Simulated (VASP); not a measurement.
# B2Se (Fd-3m) in VASP: notebook

B2Se is run at these levels: PBE; tasks: relaxation of cell and atoms, single point.

Everything below comes from runs of VASP 6.6.1. Logs are shortened: lines on timing, memory, paths and dates and some standing lists are left out, and cuts for length are marked.

**1. The cell of the first run**

It takes space group Fd-3m (No. 227, cubic). Conventional cell: a = 7.162 Å, b = 7.162 Å, c = 7.162 Å, α = 90.00°, β = 90.00°, γ = 90.00°. Within 3.3 Å of B (site symmetry -3m) lie 6 B at 2.53 Å and 6 Se at 2.97 Å. Within 3.9 Å of Se (site symmetry -43m) lie 12 B at 2.97 Å and 4 Se at 3.10 Å.

The cell was generated, and may not be a known phase.

**2. Relaxation of cell and atoms, PBE**

INCAR

```
SYSTEM = B2Se
  PREC = Accurate
  ENCUT = 500
  EDIFF = 1E-7
  ISMEAR = 0
  SIGMA = 0.1
  LREAL = .FALSE.
  LASPH = .TRUE.
  NELM = 120
  ALGO = Normal
  ISIF = 3
  LWAVE = .FALSE.
  LCHARG = .FALSE.
  GGA = PE
  IBRION = 2
  NSW = 90
  EDIFFG = -0.04
  GGA_COMPAT = .FALSE.
  NELMIN = 4
```

KPOINTS

```
regular mesh
0
G
  4 4 4
  0 0 0
```

POSCAR

```
B2Se
1.0
    0.0000000000      3.5808247200      3.5808247200
    3.5808247200      0.0000000000      3.5808247200
    3.5808247200      3.5808247200      0.0000000000
B Se
4 2
Direct
    0.1250000000      0.1250000000      0.1250000000
    0.6250000000      0.1250000000      0.1250000000
    0.1250000000      0.1250000000      0.6250000000
    0.1250000000      0.6250000000      0.1250000000
    0.5000000000      0.5000000000      0.5000000000
    0.7500000000      0.7500000000      0.7500000000
```

Potentials or basis: VASP PAW PBE potentials, release 64 (B, Se).

Run with:

```sh
$ cat potpaw_PBE.64/B/POTCAR potpaw_PBE.64/Se/POTCAR > POTCAR
$ mpirun -np 1 vasp_std > vasp.out
```

OUTCAR:

```text
SYSTEM = B2Se
   PREC = Accurate
   ENCUT = 500
   EDIFF = 1E-7
   ISMEAR = 0
   LREAL = .FALSE.
   LASPH = .TRUE.
   NELM = 120
   ISIF = 3
   GGA = PE
   IBRION = 2
   NSW = 90
   EDIFFG = -0.04
   NELMIN = 4

 ion  position               nearest neighbor table
   1  0.125  0.125  0.125-
   2  0.625  0.125  0.125-
   3  0.125  0.125  0.625-
   4  0.125  0.625  0.125-
   5  0.500  0.500  0.500-
   6  0.750  0.750  0.750-

  LATTYP: Found a face centered cubic cell.
 ALAT       =     7.1616494400

  Lattice vectors:

 A1 = (   0.0000000000,   3.5808247200,   3.5808247200)
 A2 = (   3.5808247200,   0.0000000000,   3.5808247200)
 A3 = (   3.5808247200,   3.5808247200,   0.0000000000)

Analysis of symmetry for initial positions (statically):
=====================================================================
 Subroutine PRICEL returns:
 Original cell was already a primitive cell.

 Routine SETGRP: Setting up the symmetry group for a
 face centered cubic supercell.

 Subroutine GETGRP returns: Found 48 space group operations
 (whereof 24 operations were pure point group operations)
 out of a pool of 48 trial point group operations.

The static configuration has the point symmetry T_d .
 The point group associated with its full space group is O_h .

Analysis of symmetry for dynamics (positions and initial velocities):
=====================================================================
 Subroutine PRICEL returns:
 Original cell was already a primitive cell.

 Routine SETGRP: Setting up the symmetry group for a
 face centered cubic supercell.

 Subroutine GETGRP returns: Found 48 space group operations
 (whereof 24 operations were pure point group operations)
 out of a pool of 48 trial point group operations.

The dynamic configuration has the point symmetry T_d .
 The point group associated with its full space group is O_h .

 Subroutine INISYM returns: Found 48 space group operations
 (whereof 24 operations are pure point group operations),
 and found     1 'primitive' translations

----------------------------------------------------------------------------------------

                                     Primitive cell

  volume of cell :      91.8289

  direct lattice vectors                    reciprocal lattice vectors
     0.000000000  3.580824720  3.580824720    -0.139632637  0.139632637  0.139632637
     3.580824720  0.000000000  3.580824720     0.139632637 -0.139632637  0.139632637
     3.580824720  3.580824720  0.000000000     0.139632637  0.139632637 -0.139632637

  length of vectors
     5.064050884  5.064050884  5.064050884     0.241850823  0.241850823  0.241850823

  position of ions in fractional coordinates (direct lattice)
     0.125000000  0.125000000  0.125000000
     0.625000000  0.125000000  0.125000000
     0.125000000  0.125000000  0.625000000
     0.125000000  0.625000000  0.125000000
     0.500000000  0.500000000  0.500000000
     0.750000000  0.750000000  0.750000000

  ion indices of the primitive-cell ions
   primitive index   ion index
                 1           1
                 2           2
                 3           3
                 4           4
                 5           5
                 6           6

----------------------------------------------------------------------------------------

 KPOINTS: regular mesh

Automatic generation of k-mesh.
 Grid dimensions read from file:
 generate k-points for:    4    4    4

 Generating k-lattice:

  Cartesian coordinates                     Fractional coordinates (reciprocal lattice)
    -0.034908159  0.034908159  0.034908159     0.250000000  0.000000000  0.000000000
     0.034908159 -0.034908159  0.034908159     0.000000000  0.250000000  0.000000000
     0.034908159  0.034908159 -0.034908159     0.000000000  0.000000000  0.250000000

  Length of vectors
     0.060462706  0.060462706  0.060462706

  Shift w.r.t. Gamma in fractional coordinates (k-lattice)
     0.000000000  0.000000000  0.000000000

 Subroutine IBZKPT returns following result:
 ===========================================

 Found      8 irreducible k-points:

 Following reciprocal coordinates:
            Coordinates               Weight
  0.000000  0.000000  0.000000      1.000000
  0.250000  0.000000  0.000000      8.000000
  0.500000  0.000000  0.000000      4.000000
  0.250000  0.250000  0.000000      6.000000
  0.500000  0.250000  0.000000     24.000000
 -0.250000  0.250000  0.000000     12.000000
  0.500000  0.500000  0.000000      3.000000
 -0.250000  0.500000  0.250000      6.000000
   k-points           NKPTS =      8   k-points in BZ     NKDIM =      8   number of bands    NBANDS=     16
   number of dos      NEDOS =    301   number of ions     NIONS =      6
   total plane-waves  NPLWV =  64000
   dimension x,y,z NGX =    40 NGY =   40 NGZ =   40
   dimension x,y,z NGXF=    80 NGYF=   80 NGZF=   80
   ions per type =               4   2
   NGX,Y,Z   is equivalent  to a cutoff of  13.13, 13.13, 13.13 a.u.
   NGXF,Y,Z  is equivalent  to a cutoff of  26.26, 26.26, 26.26 a.u.
 SYSTEM =  B2Se
   PREC   = accura    normal or accurate (medium, high low for compatibility)
   ISTART =      0    job   : 0-new  1-cont  2-samecut
   ICHARG =      2    charge: 1-file 2-atom 10-const
   ISPIN  =      1    spin polarized calculation?
   LNONCOLLINEAR =      F non collinear calculations
   LSORBIT =      F    spin-orbit coupling
   LASPH  =      T    aspherical Exc in radial PAW
   ENCUT  =  500.0 eV  36.75 Ry    6.06 a.u.   9.23  9.23  9.23*2*pi/ulx,y,z
   NELM   =    120;   NELMIN=  4; NELMDL= -5     # of ELM steps
   EDIFF  = 0.1E-06   stopping-criterion for ELM
   LREAL  =      F    real-space projection
   EDIFFG = -.4E-01   stopping-criterion for IOM
   NSW    =     90    number of steps for IOM
   IBRION =      2    ionic relax: 0-MD 1-quasi-New 2-CG
   NFREE  =      1    steps in history (QN), initial steepest desc. (CG)
   ISIF   =      3    stress and relaxation
   ISYM   =      2    0-nonsym 1-usesym 2-fastsym
   POTIM  = 0.5000    time-step for ionic-motion
   TEBEG  =    0.0;   TEEND  =   0.0 temperature during run
   PSTRESS=    0.0 pullay stress
   NELECT =      24.0000    total number of electrons
   NUPDOWN=      -1.0000    fix difference up-down
   EMIN   =  10.00;   EMAX   =-10.00  energy-range for DOS
   EFERMI =   0.00;   METHOD = LEGACY
   ISMEAR =     0;   SIGMA  =   0.10  broadening in eV -4-tet -1-fermi 0-gaus
   EFERMI_NEDOS =   21; number of points for ismear=-14 and -15
   IALGO  =     38    algorithm
   IMIX   =      4    mixing-type and parameters
     AMIX     =   0.40;   BMIX     =  1.00
     AMIX_MAG =   1.60;   BMIX_MAG =  1.00
  volume/ion in A,a.u.               =      15.30       103.28
  Fermi-wavevector in a.u.,A,eV,Ry     =   1.046692  1.977961 14.906051  1.095564
  Thomas-Fermi vector in A             =   2.181541
   LORBIT       =      0    0 simple, 1 ext, 2 COOP (PROOUT), +10 PAW based schemes
   GGA     = PE    functional components
   LHFCALC =     F    Hartree Fock is set to
   AEXX    =    0.0000 exact exchange contribution
   IVDW    =     0    specifies the selected vdW correction
   LEPSILON=     F    determine dielectric tensor
   LRPA    =     F    only Hartree local field effects (RPA)
 conjugate gradient relaxation of ions
 non-spin polarized calculation
 Gauss-broadening in eV      SIGMA  =   0.10
  energy-cutoff  :      500.00
  volume of cell :       91.83
 maximum number of plane-waves:      2346
 NGX is ok and might be reduce to    40
   NGX = 19   NGY = 19   NGZ = 19

--------------------------------------- Ionic step        1  -------------------------------------------

 number of electron      24.0000001 magnetization

 Free energy of the ion-electron system (eV)
  ---------------------------------------------------
  ext. energy  EPLUGINS =         0.00000000
  ---------------------------------------------------
  free energy    TOTEN  =       -19.96847175 eV

  energy without entropy =      -19.95728032  energy(sigma->0) =      -19.96287604

 E-fermi :   3.7323     XC(G=0): -10.2659

 val. band max:        3.6487277790   @ k =   0.2500   0.0000   0.0000
 cond. band min:       3.7877216335   @ k =   0.2500   0.2500   0.0000
 fundamental gap:      0.1389938545
 Fermi energy:         3.7323254603

 k-point     1 :       0.0000    0.0000    0.0000
  band No.  band energies     occupation
      1     -10.7305      2.00000
      2      -7.6593      2.00000
      3      -3.7790      2.00000
      4      -0.1048      2.00000
      5      -0.1048      2.00000
      6      -0.1048      2.00000
[... 8 lines left out ...]
     15       3.1794      2.00000
     16       6.8302      0.00000
[... 233 lines left out ...]
 POSITION                                       TOTAL-FORCE (eV/Angst)
 -----------------------------------------------------------------------------------
      0.81044      0.81044      0.81044        -0.000000      0.000000      0.000000
      0.81044      2.43132      2.43132        -0.000000      0.000000      0.000000
      2.43132      2.43132      0.81044        -0.000000      0.000000      0.000000
      2.43132      0.81044      2.43132        -0.000000      0.000000      0.000000
      3.24176      3.24176      3.24176        -0.000000     -0.000000     -0.000000
      4.86264      4.86264      4.86264         0.000000      0.000000      0.000000
 -----------------------------------------------------------------------------------
    total drift:                               -0.000000      0.000000      0.000000

  FREE ENERGIE OF THE ION-ELECTRON SYSTEM (eV)
  ---------------------------------------------------
  free  energy   TOTEN  =       -21.5133133384 eV

  energy  without entropy=      -21.4969814976  energy(sigma->0) =      -21.50514742

--------------------------------------- Ionic step        4  -------------------------------------------

 number of electron      24.0000001 magnetization

 E-fermi :  10.1615     XC(G=0): -12.5127

 val. band max:       10.1239593620   @ k =   0.5000   0.0000   0.0000
 cond. band min:      10.2863746144   @ k =  -0.2500   0.5000   0.2500
 fundamental gap:      0.1624152524
 Fermi energy:        10.1615022934

 k-point     1 :       0.0000    0.0000    0.0000
  band No.  band energies     occupation
      1      -9.6941      2.00000
      2      -1.6085      2.00000
      3       1.6125      2.00000
      4       2.5359      2.00000
      5       2.5359      2.00000
      6       2.5359      2.00000
[... 8 lines left out ...]
     15       7.9490      2.00000
     16      15.4674      0.00000
[... 193 lines left out ...]
 POSITION                                       TOTAL-FORCE (eV/Angst)
 -----------------------------------------------------------------------------------
      0.80127      0.80127      0.80127        -0.000000      0.000000      0.000000
      0.80127      2.40382      2.40382        -0.000000      0.000000      0.000000
      2.40382      2.40382      0.80127        -0.000000      0.000000      0.000000
      2.40382      0.80127      2.40382        -0.000000      0.000000      0.000000
      3.20510      3.20510      3.20510         0.000000      0.000000      0.000000
      4.80765      4.80765      4.80765        -0.000000     -0.000000     -0.000000
 -----------------------------------------------------------------------------------
    total drift:                               -0.000000      0.000000      0.000000

  FREE ENERGIE OF THE ION-ELECTRON SYSTEM (eV)
  ---------------------------------------------------
  free  energy   TOTEN  =       -21.5550630938 eV

  energy  without entropy=      -21.5381618440  energy(sigma->0) =      -21.54661247

--------------------------------------- Ionic step        6  -------------------------------------------

 number of electron      24.0000000 magnetization

 Free energy of the ion-electron system (eV)
  ---------------------------------------------------
  ext. energy  EPLUGINS =         0.00000000
  ---------------------------------------------------
  free energy    TOTEN  =       -21.55948252 eV

  energy without entropy =      -21.54184232  energy(sigma->0) =      -21.55066242

 E-fermi :   7.7346     XC(G=0): -11.7573

 val. band max:        7.6838482669   @ k =  -0.2500   0.5000   0.2500
 cond. band min:       7.9497463491   @ k =  -0.2500   0.5000   0.2500
 fundamental gap:      0.2658980822
 Fermi energy:         7.7345891744

 k-point     1 :       0.0000    0.0000    0.0000
  band No.  band energies     occupation
      1     -10.0214      2.00000
      2      -3.9247      2.00000
      3      -0.5056      2.00000
      4       1.5574      2.00000
      5       1.5574      2.00000
      6       1.5574      2.00000
[... 8 lines left out ...]
     15       5.6143      2.00000
     16      12.1513      0.00000
[... 153 lines left out ...]
 POSITION                                       TOTAL-FORCE (eV/Angst)
 -----------------------------------------------------------------------------------
      0.79716      0.79716      0.79716        -0.000000     -0.000000     -0.000000
      0.79716      2.39149      2.39149        -0.000000     -0.000000     -0.000000
      2.39149      2.39149      0.79716        -0.000000     -0.000000     -0.000000
      2.39149      0.79716      2.39149        -0.000000     -0.000000     -0.000000
      3.18865      3.18865      3.18865        -0.000000     -0.000000      0.000000
      4.78298      4.78298      4.78298         0.000000      0.000000      0.000000
 -----------------------------------------------------------------------------------
    total drift:                               -0.000000      0.000000      0.000000

  FREE ENERGIE OF THE ION-ELECTRON SYSTEM (eV)
  ---------------------------------------------------
  free  energy   TOTEN  =       -21.5594825161 eV

  energy  without entropy=      -21.5418423205  energy(sigma->0) =      -21.55066242

 reached required accuracy - stopping structural energy minimisation
```

It took 2.1 min on 1 thread of Intel Xeon (Emerald Rapids), shared host; peak memory 0.24 GiB.

Results:

```
Free energy                           : -21.5595 eV
Relaxed volume                        : 10.81 Å³/atom
Relaxed cell                          : a = 4.509 Å, b = 4.509 Å, c = 4.509 Å, α = 60.00°, β = 60.00°, γ = 60.00°
Space group after relaxing (to 0.1 Å) : Fd-3m (No. 227)
Energy gained by relaxing             : 265.2 meV/atom
Ionic steps                           : 6
Pressure after relaxing               : 0.1 GPa
Band gap on the k mesh                : zero (bands 12 and 13 overlap by 2.51 eV)
```

Step by step:
```
step  energy change (eV)  largest force (eV/Å)  pressure (GPa)  volume (Å³)
   1              0.0000                0.0000          -13.58        91.83
   2             -1.2234                0.0000           -8.93        75.64
   3             -1.5448                0.0000           -4.30        68.14
   4             -0.8378                0.0000           28.26        54.65
   5             -1.5866                0.0000           -1.44        65.85
   6             -1.5910                0.0000            0.07        64.84
```

Final structure:
```yaml
crystal:
  lattice:
    - [0.00000, 3.18865, 3.18865]
    - [3.18865, 0.00000, 3.18865]
    - [3.18865, 3.18865, 0.00000]
  atoms:
    - { symbol: B, position: [0.12500, 0.12500, 0.12500] }
    - { symbol: B, position: [0.62500, 0.12500, 0.12500] }
    - { symbol: B, position: [0.12500, 0.12500, 0.62500] }
    - { symbol: B, position: [0.12500, 0.62500, 0.12500] }
    - { symbol: Se, position: [0.50000, 0.50000, 0.50000] }
    - { symbol: Se, position: [0.75000, 0.75000, 0.75000] }
```

Levels at points of the mesh, in eV from the Fermi level:
```tsv
k point	band 8	band 9	band 10	band 11	band 12	band 13	band 14	band 15	band 16
(0.00, 0.00, 0.00)	-5.67	-5.67	-5.67	-2.14	-2.14	-2.14	-2.12	-2.12	4.42
(0.50, 0.00, 0.00)	-5.73	-2.95	-2.01	-0.15	-0.15	-0.15	-0.15	1.84	3.69
(0.50, 0.50, 0.00)	-2.30	-0.28	-0.28	0.38	0.38	1.08	1.08	1.39	1.39
```

Caveat: the k points lie up to 0.43 Å⁻¹ apart in the final cell, too coarse for converged energies and pressures of a metal; the volume moved by over 15 % at a fixed basis, so the end points are rough.

(Continued in part 2 of 2.)

The gap in the log of VASP goes by the Fermi energy; the results here count the filled bands.